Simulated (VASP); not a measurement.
# BaScSb3 in VASP: settings compared

The runs below take BaScSb3 through single point, with PBE, LDA.

Everything below comes from runs of VASP 6.6.1. Logs are shortened: lines on timing, memory, paths and dates and some standing lists are left out, and cuts for length are marked.

### Step 1. The cell of the first run

The typed cell holds 10 atoms: a = 7.256 Å, b = 7.256 Å, c = 6.227 Å, α = 90.00°, β = 90.00°, γ = 120.00°.

### Step 2. Single point, PBE

INCAR reads:

```
PREC     = Accurate       # precision mode
ENCUT    = 500            # plane-wave cutoff, eV
EDIFF    = 1E-6           # SCF threshold, eV
ISMEAR   = -1             # smearing method
SIGMA    = 0.1            # smearing width, eV
LREAL    = False          # projectors in reciprocal space
LASPH    = True           # aspherical terms in the spheres
NELM     = 120            # most SCF steps
ALGO     = Normal         # electronic algorithm
ISIF     = 2              # what is computed and relaxed
LWAVE    = False          # write WAVECAR
LCHARG   = False          # write CHGCAR
GGA      = PE             # functional
NBANDS   = 47             # bands
GGA_COMPAT= False
```

KPOINTS reads:

```
Automatic mesh
0
Gamma
  3 3 3
```

POSCAR reads:

```
BaScSb3
1.0
    7.2564400000      0.0000000000      0.0000000000
   -3.6282200000      6.2842640000      0.0000000000
    0.0000000000      0.0000000000      6.2274780000
Sc Sb Ba
2 6 2
Direct
    0.0000000000      0.0000000000      0.0000000000
    0.0000000000      0.0000000000      0.5000000000
    0.1655000000      0.3310000000      0.2500000000
    0.8345000000      0.1655000000      0.7500000000
    0.6690000000      0.8345000000      0.2500000000
    0.8345000000      0.6690000000      0.7500000000
    0.1655000000      0.8345000000      0.2500000000
    0.3310000000      0.1655000000      0.7500000000
    0.3333000000      0.6667000000      0.7500000000
    0.6666000000      0.3333000000      0.2500000000
```

Potentials or basis: VASP PAW PBE potentials, release 64 (Sc_sv, Sb, Ba_sv).

Run with:

```console
$ cat potpaw_PBE.64/Sc_sv/POTCAR potpaw_PBE.64/Sb/POTCAR potpaw_PBE.64/Ba_sv/POTCAR > POTCAR
$ mpirun -np 1 vasp_std > vasp.out
```

OUTCAR:

```text
PREC = Accurate
   ENCUT = 500
   EDIFF = 1E-6
   ISMEAR = -1
   LREAL = False
   LASPH = True
   NELM = 120
   ISIF = 2
   GGA = PE

 ion  position               nearest neighbor table
   1  0.000  0.000  0.000-   4 2.60   5 2.60   7 2.60   8 2.60   3 2.60   6 2.60   2 3.11   2 3.11

   2  0.000  0.000  0.500-   4 2.60   5 2.60   7 2.60   8 2.60   3 2.60   6 2.60   1 3.11   1 3.11

   3  0.166  0.331  0.250-   1 2.60   2 2.60   5 3.60   7 3.60  10 3.63  10 3.63   7 3.65   5 3.65
                             8 3.74   4 3.74   4 3.74   8 3.74   9 3.76   9 3.76
   4  0.834  0.166  0.750-   1 2.60   2 2.60   8 3.60   6 3.60   9 3.63   9 3.63   8 3.65   6 3.65
                             3 3.74   3 3.74   5 3.74   5 3.74  10 3.76  10 3.76
   5  0.669  0.834  0.250-   1 2.60   2 2.60   7 3.60   3 3.60  10 3.63  10 3.63   7 3.65   3 3.65
                             6 3.74   6 3.74   4 3.74   4 3.74   9 3.76   9 3.76
   6  0.834  0.669  0.750-   1 2.60   2 2.60   4 3.60   8 3.60   9 3.63   9 3.63   4 3.65   8 3.65
                             7 3.74   5 3.74   7 3.74   5 3.74  10 3.76  10 3.76
   7  0.166  0.834  0.250-   1 2.60   2 2.60   5 3.60   3 3.60  10 3.63  10 3.63   5 3.65   3 3.65
                             6 3.74   6 3.74   8 3.74   8 3.74   9 3.76   9 3.76
   8  0.331  0.166  0.750-   1 2.60   2 2.60   4 3.60   6 3.60   9 3.63   9 3.63   4 3.65   6 3.65
                             3 3.74   3 3.74   7 3.74   7 3.74  10 3.76  10 3.76
   9  0.333  0.667  0.750-   6 3.63   8 3.63   4 3.63   4 3.63   6 3.63   8 3.63   7 3.76   7 3.76
                             5 3.76   5 3.76   3 3.76   3 3.76
  10  0.667  0.333  0.250-   3 3.63   7 3.63   5 3.63   5 3.63   3 3.63   7 3.63   8 3.76   8 3.76
                             4 3.76   4 3.76   6 3.76   6 3.76

  LATTYP: Found a hexagonal cell.
 ALAT       =     7.2564400000
 C/A-ratio  =     0.8582001643

  Lattice vectors:

 A1 = (   7.2564400000,   0.0000000000,   0.0000000000)
 A2 = (  -3.6282200000,   6.2842640000,   0.0000000000)
 A3 = (   0.0000000000,   0.0000000000,   6.2274780000)

Analysis of symmetry for initial positions (statically):
=====================================================================
 Subroutine PRICEL returns:
 Original cell was already a primitive cell.

 Routine SETGRP: Setting up the symmetry group for a
 hexagonal supercell.

 Subroutine GETGRP returns: Found  4 space group operations
 (whereof  2 operations were pure point group operations)
 out of a pool of 24 trial point group operations.

The static configuration has the point symmetry C_2 .
 The point group associated with its full space group is C_2v.

Analysis of symmetry for dynamics (positions and initial velocities):
[... 124 lines left out ...]
   EMIN   =  10.00;   EMAX   =-10.00  energy-range for DOS
   EFERMI =   0.00;   METHOD = LEGACY
   ISMEAR =    -1;   SIGMA  =   0.10  broadening in eV -4-tet -1-fermi 0-gaus
   EFERMI_NEDOS =   21; number of points for ismear=-14 and -15
   IALGO  =     38    algorithm
   IMIX   =      4    mixing-type and parameters
     AMIX     =   0.40;   BMIX     =  1.00
     AMIX_MAG =   1.60;   BMIX_MAG =  1.00
  volume/ion in A,a.u.               =      28.40       191.64
  Fermi-wavevector in a.u.,A,eV,Ry     =   1.036149  1.958038 14.607282  1.073605
  Thomas-Fermi vector in A             =   2.170526
   LORBIT       =      0    0 simple, 1 ext, 2 COOP (PROOUT), +10 PAW based schemes
   GGA     = PE    functional components
   LHFCALC =     F    Hartree Fock is set to
   AEXX    =    0.0000 exact exchange contribution
   IVDW    =     0    specifies the selected vdW correction
   LEPSILON=     F    determine dielectric tensor
   LRPA    =     F    only Hartree local field effects (RPA)
 non-spin polarized calculation
  energy-cutoff  :      500.00
  volume of cell :      283.98
 maximum number of plane-waves:      7229
 NGX is ok and might be reduce to    54

 number of electron      71.9999992 magnetization

 Free energy of the ion-electron system (eV)
  ---------------------------------------------------
  ext. energy  EPLUGINS =         0.00000000
  ---------------------------------------------------
  free energy    TOTEN  =       -44.08209930 eV

  energy without entropy =      -43.89727414  energy(sigma->0) =      -43.98968672

 E-fermi :   5.8944     XC(G=0):  -9.7514

 val. band max:        5.7467768819   @ k =   0.3333   0.3333   0.0000
 cond. band min:       5.9086789002   @ k =   0.3333   0.3333   0.3333
 fundamental gap:      0.1619020182
 Fermi energy:         5.8944372141

 k-point     1 :       0.0000    0.0000    0.0000
  band No.  band energies     occupation
      1     -42.3036      2.00000
      2     -42.2570      2.00000
      3     -21.9789      2.00000
      4     -21.9719      2.00000
      5     -21.3392      2.00000
      6     -21.1892      2.00000
[... 389 lines left out ...]
     46       9.0266      0.00000
     47       9.1521      0.00000

------------------------ aborting loop because EDIFF is reached ----------------------------------------

  FORCE on cell =-STRESS in cart. coord.  units (eV):
  Direction    XX          YY          ZZ          XY          YZ          ZX
  --------------------------------------------------------------------------------------
  -------------------------------------------------------------------------------------
  Total       18.9896479     18.9892204     24.1481642      0.0000000      0.0000000      0.0000000
  in kB      107.1364527    107.1340409    136.2399486      0.0000000      0.0000000      0.0000000
  external PRESSURE =     116.8368141 kB  Pullay stress =       0.0000000 kB

 VOLUME and BASIS-vectors are now :
 -----------------------------------------------------------------------------
  energy-cutoff  :      500.00
  volume of cell :      283.98
      direct lattice vectors                 reciprocal lattice vectors
     7.256440000  0.000000000  0.000000000     0.137808622  0.079563812  0.000000000
    -3.628220000  6.284264000  0.000000000     0.000000000  0.159127624  0.000000000
     0.000000000  0.000000000  6.227478000     0.000000000  0.000000000  0.160578648

 POSITION                                       TOTAL-FORCE (eV/Angst)
 -----------------------------------------------------------------------------------
      0.00000      0.00000      0.00000        -0.000032      0.000000     -0.000000
      0.00000      0.00000      3.11374        -0.000032      0.000000     -0.000000
      0.00000      2.08009      1.55687        -0.000705      3.589943      0.000000
      5.45503      1.04005      4.67061        -3.108866      1.794948     -0.000000
      1.82681      5.24422      1.55687        -3.108866     -1.794948     -0.000000
      3.62822      4.20417      4.67061        -0.000705     -3.589943     -0.000000
     -1.82681      5.24422      1.55687         3.108454     -1.795526     -0.000000
      1.80141      1.04005      4.67061         3.108454      1.795526      0.000000
     -0.00036      4.18972      4.67061         0.001149     -0.000694     -0.000000
      3.62786      2.09455      1.55687         0.001149      0.000694     -0.000000
 -----------------------------------------------------------------------------------
    total drift:                                0.000141     -0.000000      0.000000

  FREE ENERGIE OF THE ION-ELECTRON SYSTEM (eV)
  ---------------------------------------------------
  free  energy   TOTEN  =       -44.0820993015 eV

  energy  without entropy=      -43.8972741366  energy(sigma->0) =      -43.98968672
```

OSZICAR:

```text
N       E                     dE             d eps       ncg     rms          rms(c)
DAV:   1     0.780136581142E+03    0.78014E+03   -0.26740E+04   752   0.129E+03
DAV:   2     0.601477526389E+02   -0.71999E+03   -0.70418E+03   816   0.414E+02
DAV:   3    -0.397685409902E+02   -0.99916E+02   -0.96838E+02  1240   0.149E+02
DAV:   4    -0.452060209320E+02   -0.54375E+01   -0.53913E+01  1192   0.373E+01
DAV:   5    -0.453863661741E+02   -0.18035E+00   -0.18003E+00  1224   0.675E+00    0.195E+01
DAV:   6    -0.442759050039E+02    0.11105E+01   -0.19646E+00  1040   0.846E+00    0.919E+00
DAV:   7    -0.440734051959E+02    0.20250E+00   -0.14212E+00  1096   0.638E+00    0.146E+00
DAV:   8    -0.440805140715E+02   -0.71089E-02   -0.18549E-01   992   0.215E+00    0.391E-01
DAV:   9    -0.440820597952E+02   -0.15457E-02   -0.17561E-02  1304   0.679E-01    0.231E-01
DAV:  10    -0.440820406359E+02    0.19159E-04   -0.81631E-04  1240   0.165E-01    0.103E-01
DAV:  11    -0.440821008893E+02   -0.60253E-04   -0.38156E-04   976   0.886E-02    0.261E-02
DAV:  12    -0.440821028943E+02   -0.20050E-05   -0.56981E-05  1360   0.430E-02    0.140E-02
DAV:  13    -0.440820996215E+02    0.32729E-05   -0.10229E-05   984   0.130E-02    0.556E-03
DAV:  14    -0.440820993015E+02    0.31992E-06   -0.32907E-06   824   0.859E-03
   1 F= -.44082099E+02 E0= -.43989687E+02  d E =-.184825E+00
```

stdout:

```text
POSCAR found type information on POSCAR ScSbBa
 POSCAR found :  3 types and      10 ions
 scaLAPACK will be used
 LDA part: xc-table for (Slater+PW92), standard interpolation
 POSCAR, INCAR and KPOINTS ok, starting setup
 FFT: planning ... GRIDC
 FFT: planning ... GRID_SOFT
 FFT: planning ... GRID
 WAVECAR not read
 entering main loop
```

Wall time 2.1 min (1 thread of Intel Xeon (Emerald Rapids), shared host); peak memory 0.43 GiB.

What came out:

| Item | Value |
| --- | --- |
| Free energy | -44.0821 eV |
| Pressure | 11.7 GPa |
| Largest force | 3.590 eV/Å |
| Band gap on the k mesh | zero (bands 36 and 37 overlap by 1.24 eV) |

Forces on the atoms (eV/Å):
```
Sc   0.000  0.000  0.000
Sc   0.000  0.000  0.000
Sb  -0.001  3.590  0.000
Sb  -3.109  1.795  0.000
Sb  -3.109 -1.795  0.000
Sb  -0.001 -3.590  0.000
Sb   3.108 -1.796  0.000
Sb   3.108  1.796  0.000
Ba   0.001 -0.001  0.000
Ba   0.001  0.001  0.000
```

Stress tensor (GPa, compression positive):
```
10.71  0.00  0.00
 0.00 10.71  0.00
 0.00  0.00 13.62
```

Levels at points of the mesh, in eV from the Fermi level:
```
           k point  band 33  band 34  band 35  band 36  band 37  band 38  band 39  band 40
(0.00, 0.00, 0.00)    -1.48     0.24     0.24     0.32     0.44     1.35     1.68     1.68
```

Caveat: the cell stands under pressure; spin-orbit coupling is left out, which moves the levels of the heavy elements; forces of over 1 eV/Å act on the atoms, so gaps and moduli don't describe the material at rest.

### Step 3. Single point, LDA

INCAR reads:

```
PREC = Accurate ; ENCUT = 500
EDIFF = 1E-6 ; ISMEAR = -1
SIGMA = 0.1 ; LREAL = False
LASPH = True ; NELM = 120
ALGO = Normal ; ISIF = 2
LWAVE = False ; LCHARG = True
LELF = True ; LVHAR = True
NBANDS = 47 ; GGA_COMPAT = False
```

KPOINTS is that of step 2.

POSCAR is that of step 2.

Potentials or basis: VASP PAW LDA potentials, release 64 (Sc_sv, Sb, Ba_sv).

Run with:

```console
$ cat potpaw_LDA.64/Sc_sv/POTCAR potpaw_LDA.64/Sb/POTCAR potpaw_LDA.64/Ba_sv/POTCAR > POTCAR
$ mpirun -np 1 vasp_std > vasp.out
```

Wall time 2 min (1 thread of Intel Xeon (Emerald Rapids), shared host); peak memory 0.34 GiB.

Results (log left out):

```
Free energy            : -51.3120 eV
Pressure               : 7.1 GPa
Largest force          : 3.167 eV/Å
Band gap on the k mesh : zero (bands 36 and 37 overlap by 1.22 eV)
```

Forces on the atoms (eV/Å):
```
Sc   0.000  0.000  0.000
Sc   0.000  0.000  0.000
Sb  -0.001  3.167  0.000
Sb  -2.743  1.584  0.000
Sb  -2.743 -1.584  0.000
Sb  -0.001 -3.167  0.000
Sb   2.743 -1.584  0.000
Sb   2.743  1.584  0.000
Ba   0.001 -0.001  0.000
Ba   0.001  0.001  0.000
```

Stress tensor (GPa, compression positive):
```
6.19 0.00 0.00
0.00 6.19 0.00
0.00 0.00 8.92
```

Levels at points of the mesh, in eV from the Fermi level:
```tsv
k point	band 33	band 34	band 35	band 36	band 37	band 38	band 39	band 40
(0.00, 0.00, 0.00)	-1.48	0.22	0.22	0.32	0.44	1.35	1.66	1.66
```

Caveat: the cell stands under pressure; spin-orbit coupling is left out, which moves the levels of the heavy elements; forces of over 1 eV/Å act on the atoms, so gaps and moduli don't describe the material at rest.

The gap in the log of VASP goes by the Fermi energy; the results here count the filled bands.